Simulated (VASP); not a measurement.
# LiW16 (a cell with a defect) in VASP: single point with PBE

Aim: the single point of LiW16 (a cell with a defect) with PBE.

Program: VASP 6.6.1. These are calculated values, not measurements. Logs are shortened: lines on timing, memory, paths and dates and some standing lists are left out, and cuts for length are marked.

### 1 The cell of the first run

The cell holds a defect, 17 atoms: a = 6.320 Å, b = 6.320 Å, c = 6.320 Å, α = 90.00°, β = 90.00°, γ = 90.00°.

### 2 Single point, PBE

INCAR

```
SYSTEM = LiW16
  PREC = Accurate
  ENCUT = 520
  EDIFF = 1E-6
  ISMEAR = 0
  SIGMA = 0.15
  LREAL = Auto
  LASPH = .True.
  NELM = 80
  ALGO = Normal
  ISIF = 2
  LWAVE = .False.
  LCHARG = .False.
  GGA = PE
  NBANDS = 128
```

KPOINTS

```
Automatic mesh
0
Gamma
  3 3 3
  0 0 0
```

POSCAR

```
LiW16
1.0
    6.3200000000      0.0000000000      0.0000000000
    0.0000000000      6.3200000000      0.0000000000
    0.0000000000      0.0000000000      6.3200000000
W Li
16 1
Direct
   -0.0002729430      0.0028816456     -0.0037610759
    0.4997300633     -0.0039493671     -0.0105797468
   -0.0002702532      0.5110093354     -0.0038281646
   -0.0002735759      0.0028984177      0.5042563291
    0.3060473101      0.2568278481      0.2502474684
    0.4997291139      0.5176979430     -0.0105515823
    0.4997322785     -0.0039305380      0.5110862342
    0.6933735759      0.2568306962      0.2502435127
   -0.0002729430      0.5109987342      0.5043626582
    0.2485549051      0.7568775316      0.2502534810
    0.2485568038      0.2568887658      0.7502585443
    0.4997267405      0.5176977848      0.5110401899
    0.7508995253      0.7568811709      0.2502547468
    0.7509000000      0.2569112342      0.7502580696
    0.2478626582      0.7569167722      0.7502601266
    0.7515936709      0.7569014241      0.7502599684
   -0.0002936709      0.2571503165      0.2502371835
```

Potentials or basis: VASP PAW PBE potentials, release 64 (W_sv, Li_sv).

On the command line:

```sh
$ cat potpaw_PBE.64/W_sv/POTCAR potpaw_PBE.64/Li_sv/POTCAR > POTCAR
$ mpirun -np 1 vasp_std > vasp.out
```

OUTCAR:

```text
SYSTEM = LiW16
   PREC = Accurate
   ENCUT = 520
   EDIFF = 1E-6
   ISMEAR = 0
   LREAL = Auto
   LASPH = .True.
   NELM = 80
   ISIF = 2
   GGA = PE

 ion  position               nearest neighbor table
   1  1.000  0.003  0.996-  17 2.27  15 2.70  16 2.70  11 2.73  14 2.73  13 2.73  10 2.73   5 2.98
                             8 2.98   3 3.11   4 3.11   2 3.16   2 3.16   4 3.21   3 3.21
   2  0.500  0.996  0.989-   8 2.63   5 2.63  15 2.67  16 2.67  13 2.74  11 2.74  10 2.74  14 2.74
                             7 3.02   6 3.02   1 3.16   1 3.16   6 3.30   7 3.30
   3  1.000  0.511  0.996-  17 2.27  16 2.70  15 2.70  10 2.73  13 2.73  14 2.73  11 2.73   5 2.98
                             8 2.98   9 3.11   1 3.11   6 3.16   6 3.16   1 3.21   9 3.21
   4  1.000  0.003  0.504-  17 2.27  15 2.70  16 2.70  11 2.73  14 2.73  13 2.73  10 2.73   5 2.98
                             8 2.98   9 3.11   1 3.11   7 3.16   7 3.16   1 3.21   9 3.21
   5  0.306  0.257  0.250-  17 1.94   8 2.45   7 2.63   2 2.63  12 2.63   6 2.63   4 2.98   1 2.98
                             3 2.98   9 2.98  10 3.18  11 3.18  11 3.18  10 3.18
   6  0.500  0.518  0.989-   8 2.63   5 2.63  16 2.67  15 2.67  14 2.74  10 2.74  13 2.74  11 2.74
                             2 3.02  12 3.02   3 3.16   3 3.16  12 3.30   2 3.30
   7  0.500  0.996  0.511-   8 2.63   5 2.63  15 2.67  16 2.67  11 2.74  14 2.74  13 2.74  10 2.74
                             2 3.02  12 3.02   4 3.16   4 3.16  12 3.30   2 3.30
   8  0.693  0.257  0.250-  17 1.94   5 2.45   7 2.63   2 2.63   6 2.63  12 2.63   4 2.98   1 2.98
                             3 2.98   9 2.98  13 3.18  14 3.18  14 3.18  13 3.18
   9  1.000  0.511  0.504-  17 2.27  16 2.70  15 2.70  14 2.73  10 2.73  13 2.73  11 2.73   5 2.98
                             8 2.98   3 3.11   4 3.11  12 3.16  12 3.16   4 3.21   3 3.21
  10  0.249  0.757  0.250-   3 2.73   9 2.73   1 2.73   4 2.73  12 2.74   6 2.74   2 2.74   7 2.74
                            13 3.15  15 3.16  15 3.16  13 3.17   5 3.18   5 3.18
  11  0.249  0.257  0.750-   1 2.73   4 2.73   9 2.73   3 2.73   7 2.74   6 2.74   2 2.74  12 2.74
                            14 3.15  15 3.16  15 3.16  14 3.17   5 3.18   5 3.18
  12  0.500  0.518  0.511-   8 2.63   5 2.63  16 2.67  15 2.67  10 2.74  13 2.74  14 2.74  11 2.74
                             7 3.02   6 3.02   9 3.16   9 3.16   6 3.30   7 3.30
  13  0.751  0.757  0.250-   3 2.73   9 2.73   1 2.73   4 2.73  12 2.74   6 2.74   2 2.74   7 2.74
                            10 3.15  16 3.16  16 3.16  10 3.17   8 3.18   8 3.18
  14  0.751  0.257  0.750-   9 2.73   1 2.73   4 2.73   3 2.73   6 2.74  12 2.74   7 2.74   2 2.74
                            11 3.15  16 3.16  16 3.16  11 3.17   8 3.18   8 3.18
  15  0.248  0.757  0.750-   2 2.67   7 2.67   6 2.67  12 2.67   9 2.70   3 2.70   1 2.70   4 2.70
                            16 3.14  11 3.16  10 3.16  10 3.16  11 3.16  16 3.18
  16  0.752  0.757  0.750-   2 2.67   7 2.67   6 2.67  12 2.67   9 2.70   3 2.70   1 2.70   4 2.70
                            15 3.14  14 3.16  13 3.16  13 3.16  14 3.16  15 3.18
  17  1.000  0.257  0.250-   8 1.94   5 1.94   3 2.27   9 2.27   1 2.27   4 2.27

  LATTYP: Found a simple cubic cell.
 ALAT       =     6.3200000000

  Lattice vectors:

 A1 = (   6.3200000000,   0.0000000000,   0.0000000000)
 A2 = (   0.0000000000,   6.3200000000,   0.0000000000)
 A3 = (   0.0000000000,   0.0000000000,   6.3200000000)

Analysis of symmetry for initial positions (statically):
=====================================================================
 Subroutine PRICEL returns:
 Original cell was already a primitive cell.

 Routine SETGRP: Setting up the symmetry group for a
 simple cubic supercell.

 Subroutine GETGRP returns: Found  1 space group operations
 (whereof  1 operations were pure point group operations)
 out of a pool of 48 trial point group operations.

The static configuration has the point symmetry C_1 .

Analysis of symmetry for dynamics (positions and initial velocities):
=====================================================================
 Subroutine PRICEL returns:
 Original cell was already a primitive cell.

 Routine SETGRP: Setting up the symmetry group for a
 simple cubic supercell.

 Subroutine GETGRP returns: Found  1 space group operations
 (whereof  1 operations were pure point group operations)
 out of a pool of 48 trial point group operations.

The dynamic configuration has the point symmetry C_1 .

 Subroutine INISYM returns: Found  1 space group operations
 (whereof  1 operations are pure point group operations),
 and found     1 'primitive' translations

----------------------------------------------------------------------------------------

                                     Primitive cell

  volume of cell :     252.4360

  direct lattice vectors                    reciprocal lattice vectors
     6.320000000  0.000000000  0.000000000     0.158227848  0.000000000  0.000000000
     0.000000000  6.320000000  0.000000000     0.000000000  0.158227848  0.000000000
[... 61 lines left out ...]

  Shift w.r.t. Gamma in fractional coordinates (k-lattice)
     0.000000000  0.000000000  0.000000000

 Subroutine IBZKPT returns following result:
 ===========================================

 Found     14 irreducible k-points:

 Following reciprocal coordinates:
            Coordinates               Weight
  0.000000  0.000000  0.000000      1.000000
  0.333333  0.000000  0.000000      2.000000
  0.000000  0.333333  0.000000      2.000000
  0.000000  0.000000  0.333333      2.000000
  0.333333  0.333333  0.000000      2.000000
  0.000000  0.333333  0.333333      2.000000
  0.333333  0.000000  0.333333      2.000000
 -0.333333  0.333333  0.000000      2.000000
 -0.333333  0.000000  0.333333      2.000000
  0.000000 -0.333333  0.333333      2.000000
  0.333333  0.333333  0.333333      2.000000
 -0.333333  0.333333  0.333333      2.000000
 -0.333333 -0.333333  0.333333      2.000000
  0.333333 -0.333333  0.333333      2.000000
   k-points           NKPTS =     14   k-points in BZ     NKDIM =     14   number of bands    NBANDS=    128
   number of dos      NEDOS =    301   number of ions     NIONS =     17
   total plane-waves  NPLWV = 110592
   dimension x,y,z NGX =    48 NGY =   48 NGZ =   48
   dimension x,y,z NGXF=    96 NGYF=   96 NGZF=   96
   ions per type =              16   1
   NGX,Y,Z   is equivalent  to a cutoff of  12.63, 12.63, 12.63 a.u.
   NGXF,Y,Z  is equivalent  to a cutoff of  25.25, 25.25, 25.25 a.u.
 SYSTEM =  LiW16
   PREC   = accura    normal or accurate (medium, high low for compatibility)
   ISTART =      0    job   : 0-new  1-cont  2-samecut
   ICHARG =      2    charge: 1-file 2-atom 10-const
   ISPIN  =      1    spin polarized calculation?
   LNONCOLLINEAR =      F non collinear calculations
   LSORBIT =      F    spin-orbit coupling
   LASPH  =      T    aspherical Exc in radial PAW
   ENCUT  =  520.0 eV  38.22 Ry    6.18 a.u.  11.75 11.75 11.75*2*pi/ulx,y,z
   NELM   =     80;   NELMIN=  2; NELMDL= -5     # of ELM steps
   EDIFF  = 0.1E-05   stopping-criterion for ELM
   LREAL  =      T    real-space projection
   EDIFFG = 0.1E-04   stopping-criterion for IOM
   NSW    =      0    number of steps for IOM
[... 5 lines left out ...]
   TEBEG  =    0.0;   TEEND  =   0.0 temperature during run
   PSTRESS=    0.0 pullay stress
   NELECT =     227.0000    total number of electrons
   NUPDOWN=      -1.0000    fix difference up-down
   EMIN   =  10.00;   EMAX   =-10.00  energy-range for DOS
   EFERMI =   0.00;   METHOD = LEGACY
   ISMEAR =     0;   SIGMA  =   0.15  broadening in eV -4-tet -1-fermi 0-gaus
   EFERMI_NEDOS =   21; number of points for ismear=-14 and -15
   IALGO  =     38    algorithm
   IMIX   =      4    mixing-type and parameters
     AMIX     =   0.40;   BMIX     =  1.00
     AMIX_MAG =   1.60;   BMIX_MAG =  1.00
  volume/ion in A,a.u.               =      14.85       100.21
  Fermi-wavevector in a.u.,A,eV,Ry     =   1.580155  2.986060 33.972251  2.496890
  Thomas-Fermi vector in A             =   2.680426
   LORBIT       =      0    0 simple, 1 ext, 2 COOP (PROOUT), +10 PAW based schemes
   GGA     = PE    functional components
   LHFCALC =     F    Hartree Fock is set to
   AEXX    =    0.0000 exact exchange contribution
   IVDW    =     0    specifies the selected vdW correction
   LEPSILON=     F    determine dielectric tensor
   LRPA    =     F    only Hartree local field effects (RPA)
 non-spin polarized calculation
 Gauss-broadening in eV      SIGMA  =   0.15
  energy-cutoff  :      520.00
  volume of cell :      252.44
 maximum number of plane-waves:      6859
   NGX = 23   NGY = 23   NGZ = 23

 number of electron     226.9999988 magnetization

 Free energy of the ion-electron system (eV)
  ---------------------------------------------------
  ext. energy  EPLUGINS =         0.00000000
  ---------------------------------------------------
  free energy    TOTEN  =      -201.80046391 eV

  energy without entropy =     -201.70588817  energy(sigma->0) =     -201.75317604

 E-fermi :  11.5770     XC(G=0): -13.7190

 val. band max:       11.5520837169   @ k =   0.0000  -0.3333   0.3333
 cond. band min:      11.5791796110   @ k =  -0.3333   0.3333   0.0000
 fundamental gap:      0.0270958941
 Fermi energy:        11.5770249525

 k-point     1 :       0.0000    0.0000    0.0000
  band No.  band energies     occupation
      1     -62.4488      2.00000
      2     -62.3818      2.00000
      3     -62.3747      2.00000
      4     -62.3725      2.00000
      5     -62.3644      2.00000
      6     -62.3510      2.00000
[... 1781 lines left out ...]
    124      13.5266      0.00000
    125      13.5896      0.00000
 [bands above 125 left out]

------------------------ aborting loop because EDIFF is reached ----------------------------------------

  FORCE on cell =-STRESS in cart. coord.  units (eV):
  Direction    XX          YY          ZZ          XY          YZ          ZX
  --------------------------------------------------------------------------------------
  -------------------------------------------------------------------------------------
  Total       41.5666674     28.4971563     28.5011486     -0.0037238      0.0011728      0.0004449
  in kB      263.8180790    180.8676397    180.8929784     -0.0236345      0.0074438      0.0028236
  external PRESSURE =     208.5262324 kB  Pullay stress =       0.0000000 kB

 VOLUME and BASIS-vectors are now :
 -----------------------------------------------------------------------------
  energy-cutoff  :      520.00
  volume of cell :      252.44
      direct lattice vectors                 reciprocal lattice vectors
     6.320000000  0.000000000  0.000000000     0.158227848  0.000000000  0.000000000
     0.000000000  6.320000000  0.000000000     0.000000000  0.158227848  0.000000000
     0.000000000  0.000000000  6.320000000     0.000000000  0.000000000  0.158227848

 POSITION                                       TOTAL-FORCE (eV/Angst)
 -----------------------------------------------------------------------------------
      6.31828      0.01821      6.29623        -0.000627      0.011215      0.010108
      3.15829      6.29504      6.25314        -0.000541     -0.003182     -0.001734
      6.31829      3.22958      6.29581         0.000311     -0.010408      0.006751
      6.31827      0.01832      3.18690         0.000183      0.009684     -0.008505
      1.93422      1.62315      1.58156        -0.069177      0.001262      0.001043
      3.15829      3.27185      6.25331        -0.001206     -0.000692     -0.002994
[... 9 lines left out ...]
      4.75007      4.78362      4.74164         0.016324      0.001180     -0.001760
      6.31814      1.62519      1.58150         0.006187      0.002624     -0.002402
 -----------------------------------------------------------------------------------
    total drift:                                0.005489     -0.017153     -0.004201

  FREE ENERGIE OF THE ION-ELECTRON SYSTEM (eV)
  ---------------------------------------------------
  free  energy   TOTEN  =      -201.8004639058 eV

  energy  without entropy=     -201.7058881701  energy(sigma->0) =     -201.75317604
```

Wall time 16 min (1 thread of Intel Xeon Platinum 8259CL at 2.50GHz (Skylake/Cascade Lake), shared host); peak memory 0.48 GiB.

What came out:

* Free energy: -201.8005 eV
* Largest force: 0.070 eV/Å
* Band gap on the k mesh: zero (an odd number of electrons rules out a gap without spin polarisation)

Forces in eV/Å, atoms in the order of the input:
```
W   -0.001  0.011  0.010
W   -0.001 -0.003 -0.002
W    0.000 -0.010  0.007
W    0.000  0.010 -0.009
W   -0.069  0.001  0.001
W   -0.001 -0.001 -0.003
W   -0.001 -0.004  0.002
W    0.070  0.002  0.001
W    0.000 -0.010 -0.010
W    0.002  0.001  0.001
W    0.001  0.002  0.000
W   -0.001  0.001  0.007
W   -0.003  0.000  0.001
W   -0.003 -0.001  0.000
W   -0.017 -0.001 -0.001
W    0.016  0.001 -0.002
Li   0.006  0.003 -0.002
```

Levels at points of the mesh, in eV from the Fermi level:
| k point | band 110 | band 111 | band 112 | band 113 | band 114 | band 115 | band 116 | band 117 |
| --- | --- | --- | --- | --- | --- | --- | --- | --- |
| (0.00, 0.00, 0.00) | -0.48 | -0.45 | -0.18 | -0.18 | 0.63 | 0.63 | 0.66 | 0.79 |

Caveat: the cutoff is under 1.25 times the usual one of these potentials, so pressure, stress and relaxed cells hold a basis-set (Pulay) error; atoms lie so close that the PAW spheres overlap strongly, which falsifies energies and pressures; spin-orbit coupling is left out, which moves the levels of the heavy elements.

The gap in the log of VASP goes by the Fermi energy; the results here count the filled bands.